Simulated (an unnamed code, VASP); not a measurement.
**One calculation of TiO2, two programs**

```
Ti O
1.0
     4.58468    0.00000    0.00000
     0.00000    4.58468    0.00000
     0.00000    0.00000    2.95192
Ti O
2 4
Direct
  0.00000 0.00000 0.00000
  0.50000 0.50000 0.50000
  0.30429 0.30429 0.00000
  0.69571 0.69571 0.00000
  0.19571 0.80429 0.50000
  0.80429 0.19571 0.50000
```

Alike in both runs: functional r2SCAN; dispersion rVV10; k mesh 6 × 6 × 10; occupations gaussian, width 0.02 eV; no spin polarisation.

The unnamed code relaxed the structure, and its values are those at the end. VASP's run is a single point on that final structure, the one shown.

```csv
,VASP,unnamed code
version,VASP 6.6.1,unnamed code
potentials or method,"VASP PAW PBE potentials, release 64 (Ti_sv, O)","scalar-relativistic, plane waves, PAW"
plane-wave cutoff (eV),660,500
valence electrons in the cell,48,48
```

```tsv
	VASP	unnamed code	unnamed code less VASP
gap on the k mesh at the Fermi level (eV)	2.23	2.22	-0.004
least direct gap on the mesh (eV)	2.23	2.22	-0.004
pressure (GPa)	0.9	0.0	-0.91
rms of the force components (eV/Å)	0.011	0.001	-0.0107
```

VASP's potentials were made for PBE, not for r2SCAN.

Run times:

|  | unnamed code | VASP |
| --- | --- | --- |
| wall time | 18 s | not given |
| run on | 4 threads | 1 core |
| processor | Intel Xeon Platinum 8488C (Sapphire Rapids) | virtual AMD Turin |
| launch command | `dft run input.yaml --threads 4 --pin off --max-ram 12288MiB --backend cpu --events-out ev --progress --plain --runs-dir out` | `mpirun -np 1 vasp_std > vasp.out` |

Each run was timed once on a host shared with other jobs, which can slow it. The unnamed code's time covers its whole relaxation, of 4 steps. The unnamed code was a development build. These times show the scale of the cost.
